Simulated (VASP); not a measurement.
# AlGa7N8 (Cm) in VASP: further runs, part 2 of 2

VASP 6.6.1. The steps go on from the part before.

### Step 3. Single point, PBEsol

This run uses another cell than the first one, of 11.29 Å³/atom.

Input file INCAR:

```
ALGO = Normal
EDIFF = 1E-6
ENCUT = 600
GGA = PS
GGA_COMPAT = False
ISIF = 2
ISMEAR = 0
LASPH = True
LCHARG = True
LELF = True
LREAL = False
LVHAR = True
LWAVE = False
NBANDS = 81
NELM = 120
PREC = Accurate
SIGMA = 0.1
```

Input file KPOINTS:

```
k-points
0
Gamma
  4 4 4
```

Input file POSCAR:

```
AlGa7N8
1.0
    3.1793750000      0.0000000000      5.1596250000
    3.1793750000      0.0000000000     -5.1596250000
   -3.1793750000      5.5068390363      0.0000000000
Al Ga N
1 7 8
Direct
    0.1666666700      0.1666666700      0.3333333300
    0.1666666700      0.1666666700      0.8333333300
    0.6666666700      0.6666666700      0.3333333300
    0.6666666700      0.6666666700      0.8333333300
    0.0833333300      0.5833333300      0.1666666700
    0.5833333300      0.0833333300      0.1666666700
    0.0833333300      0.5833333300      0.6666666700
    0.5833333300      0.0833333300      0.6666666700
    0.3551666700      0.9781666700      0.3333333300
    0.8551666700      0.4781666700      0.3333333300
    0.3551666700      0.9781666700      0.8333333300
    0.8551666700      0.4781666700      0.8333333300
    0.2718333300      0.3948333300      0.1666666700
    0.2718333300      0.3948333300      0.6666666700
    0.7718333300      0.8948333300      0.1666666700
    0.7718333300      0.8948333300      0.6666666700
```

Potentials or basis: VASP PAW PBE potentials, release 64 (Al, Ga_d, N).

Run with:

```console
> cat potpaw_PBE.64/Al/POTCAR potpaw_PBE.64/Ga_d/POTCAR potpaw_PBE.64/N/POTCAR > POTCAR
> mpirun -np 1 vasp_std > vasp.out
```

OUTCAR:

```text
EDIFF = 1E-6
   ENCUT = 600
   GGA = PS
   ISIF = 2
   ISMEAR = 0
   LASPH = True
   LREAL = False
   NELM = 120
   PREC = Accurate

 ion  position               nearest neighbor table
   1  0.167  0.167  0.333-  13 1.94  14 1.94  15 1.94   9 1.95
   2  0.167  0.167  0.833-  14 1.94  13 1.94  16 1.94  11 1.95
   3  0.667  0.667  0.333-  15 1.94  16 1.94  13 1.94  10 1.95
   4  0.667  0.667  0.833-  16 1.94  15 1.94  14 1.94  12 1.95
   5  0.083  0.583  0.167-  10 1.94  12 1.94   9 1.94  13 1.95
   6  0.583  0.083  0.167-   9 1.94  11 1.94  10 1.94  15 1.95
[... 8 lines left out ...]
  15  0.772  0.895  0.167-   3 1.94   4 1.94   1 1.94   6 1.95
  16  0.772  0.895  0.667-   4 1.94   3 1.94   2 1.94   8 1.95

  LATTYP: Found a face centered orthorhombic cell.
 ALAT       =     6.3587500000
 B/A-ratio  =     1.6228425398
 C/A-ratio  =     1.7320508076

  Lattice vectors:

 A1 = (   0.0000000000,   5.5068390363,  -5.1596250000)
 A2 = (   3.1793750000,   5.5068390363,   0.0000000000)
 A3 = (   3.1793750000,   0.0000000000,  -5.1596250000)

Analysis of symmetry for initial positions (statically):
=====================================================================
 Subroutine PRICEL returns:
 Original cell was already a primitive cell.

 Routine SETGRP: Setting up the symmetry group for a
 face centered orthorhombic supercell.

 Subroutine GETGRP returns: Found  2 space group operations
 (whereof  2 operations were pure point group operations)
 out of a pool of  8 trial point group operations.

The static configuration has the point symmetry C_1h.

Analysis of symmetry for dynamics (positions and initial velocities):
=====================================================================
 Subroutine PRICEL returns:
 Original cell was already a primitive cell.

 Routine SETGRP: Setting up the symmetry group for a
 face centered orthorhombic supercell.
[... 154 lines left out ...]
  Fermi-wavevector in a.u.,A,eV,Ry     =   1.481878  2.800343 29.877867  2.195961
  Thomas-Fermi vector in A             =   2.595733
   LORBIT       =      0    0 simple, 1 ext, 2 COOP (PROOUT), +10 PAW based schemes
   GGA     = PS    functional components
   LHFCALC =     F    Hartree Fock is set to
   AEXX    =    0.0000 exact exchange contribution
   IVDW    =     0    specifies the selected vdW correction
   LEPSILON=     F    determine dielectric tensor
   LRPA    =     F    only Hartree local field effects (RPA)
 non-spin polarized calculation
 Gauss-broadening in eV      SIGMA  =   0.10
  energy-cutoff  :      600.00
  volume of cell :      180.67
 maximum number of plane-waves:      6048
   NGX = 25   NGY = 25   NGZ = 25

 number of electron     134.0000049 magnetization

 Free energy of the ion-electron system (eV)
  ---------------------------------------------------
  ext. energy  EPLUGINS =         0.00000000
  ---------------------------------------------------
  free energy    TOTEN  =      -107.50236285 eV

  energy without entropy =     -107.50236285  energy(sigma->0) =     -107.50236285

 E-fermi :   5.7571     XC(G=0): -11.8164

 val. band max:        5.2987240399   @ k =   0.0000   0.0000   0.0000
 cond. band min:       7.4335335998   @ k =   0.0000   0.0000   0.0000
 fundamental gap:      2.1348095599
 Fermi energy:         5.7570833290

 k-point     1 :       0.0000    0.0000    0.0000
  band No.  band energies     occupation
      1     -10.6036      2.00000
      2      -9.6453      2.00000
      3      -9.6236      2.00000
      4      -9.5530      2.00000
      5      -9.5114      2.00000
      6      -9.3470      2.00000
[... 1957 lines left out ...]
     78      13.0105      0.00000
     79      13.0218      0.00000
 [bands above 79 left out]

------------------------ aborting loop because EDIFF is reached ----------------------------------------

  FORCE on cell =-STRESS in cart. coord.  units (eV):
  Direction    XX          YY          ZZ          XY          YZ          ZX
  --------------------------------------------------------------------------------------
  -------------------------------------------------------------------------------------
  Total       -1.3243540     -1.3253992     -0.1077178      0.0000000      0.0001809      0.0000000
  in kB      -11.7441722    -11.7534403     -0.9552254      0.0000000      0.0016038      0.0000000
  external PRESSURE =      -8.1509460 kB  Pullay stress =       0.0000000 kB

 VOLUME and BASIS-vectors are now :
 -----------------------------------------------------------------------------
  energy-cutoff  :      600.00
  volume of cell :      180.67
      direct lattice vectors                 reciprocal lattice vectors
     3.179375000  0.000000000  5.159625000     0.157263613  0.090796189  0.096906267
     3.179375000  0.000000000 -5.159625000     0.157263613  0.090796189 -0.096906267
    -3.179375000  5.506839036  0.000000000     0.000000000  0.181592379  0.000000000

 POSITION                                       TOTAL-FORCE (eV/Angst)
 -----------------------------------------------------------------------------------
      0.00000      1.83561      0.00000         0.000000     -0.002468     -0.080810
     -1.58969      4.58903      0.00000         0.027708      0.018458     -0.038753
      3.17938      1.83561      0.00000         0.000000     -0.034394     -0.059482
      1.58969      4.58903      0.00000        -0.027708      0.018458     -0.038753
      1.58969      0.91781     -2.57981         0.038856     -0.010204      0.005640
      1.58969      0.91781      2.57981        -0.038856     -0.010204      0.005640
[... 8 lines left out ...]
      4.76906      0.91781     -0.63463         0.678705      0.389045      0.312698
      3.17937      3.67123     -0.63463         0.000000      0.002373      0.016952
 -----------------------------------------------------------------------------------
    total drift:                                0.000012     -0.000009     -0.000986

  FREE ENERGIE OF THE ION-ELECTRON SYSTEM (eV)
  ---------------------------------------------------
  free  energy   TOTEN  =      -107.5023628549 eV

  energy  without entropy=     -107.5023628549  energy(sigma->0) =     -107.50236285
```

stdout:

```text
POSCAR found type information on POSCAR AlGaN
 POSCAR found :  3 types and      16 ions
 scaLAPACK will be used
 -----------------------------------------------------------------------------
|                                                                             |
|                                                                             |
|     You enforced a specific xc type in the INCAR file but a different       |
|     I HOPE YOU KNOW WHAT YOU ARE DOING!                                     |
|                                                                             |
 -----------------------------------------------------------------------------

 LDA part: xc-table for (Slater+PW92), standard interpolation
 POSCAR, INCAR and KPOINTS ok, starting setup
 FFT: planning ... GRIDC
 FFT: planning ... GRID_SOFT
 FFT: planning ... GRID
 WAVECAR not read
 entering main loop
```

It took 15 min on 1 thread of Oxide Virtual Turin-like, shared host; peak memory 0.49 GiB.

Results:

| Property | Result |
| --- | --- |
| Free energy | -107.5024 eV |
| Pressure | -0.8 GPa |
| Largest force | 0.842 eV/Å |
| Band gap on the k mesh | 2.13 eV |

Forces on the atoms (eV/Å):
```
Al   0.000 -0.002 -0.081
Ga   0.028  0.018 -0.039
Ga   0.000 -0.034 -0.059
Ga  -0.028  0.018 -0.039
Ga   0.039 -0.010  0.006
Ga  -0.039 -0.010  0.006
Ga   0.000  0.033  0.007
Ga   0.000 -0.012 -0.018
N    0.000  0.003 -0.816
N    0.000 -0.001  0.027
N    0.003  0.000  0.030
N   -0.003  0.000  0.030
N   -0.679  0.389  0.313
N    0.000 -0.781  0.304
N    0.679  0.389  0.313
N    0.000  0.002  0.017
```

Stress tensor (GPa, compression positive):
```
-1.17  0.00  0.00
 0.00 -1.18  0.00
 0.00  0.00 -0.10
```

Levels at points of the mesh, in eV from the valence-band top:
| k point | band 64 | band 65 | band 66 | band 67 | band 68 | band 69 | band 70 | band 71 |
| --- | --- | --- | --- | --- | --- | --- | --- | --- |
| (0.00, 0.00, 0.00) | -0.95 | -0.02 | 0.00 | 0.00 | 2.13 | 4.29 | 4.32 | 4.39 |
| (0.50, 0.00, 0.00) | -0.95 | -0.82 | -0.74 | -0.69 | 4.48 | 4.62 | 5.88 | 5.95 |
| (0.00, 0.50, 0.00) | -0.93 | -0.80 | -0.79 | -0.64 | 4.47 | 4.52 | 5.88 | 5.93 |
| (0.50, 0.50, 0.00) | -0.58 | -0.58 | -0.46 | -0.46 | 4.33 | 4.35 | 4.41 | 4.55 |
| (0.00, 0.00, 0.50) | -0.72 | -0.63 | -0.54 | -0.42 | 4.41 | 4.50 | 5.74 | 5.85 |
| (0.50, 0.50, 0.50) | -1.39 | -1.26 | -1.24 | -1.17 | 5.22 | 5.29 | 5.33 | 5.45 |

Caveat: the PAW data sets were made with another functional, which shifts forces and pressure a little.
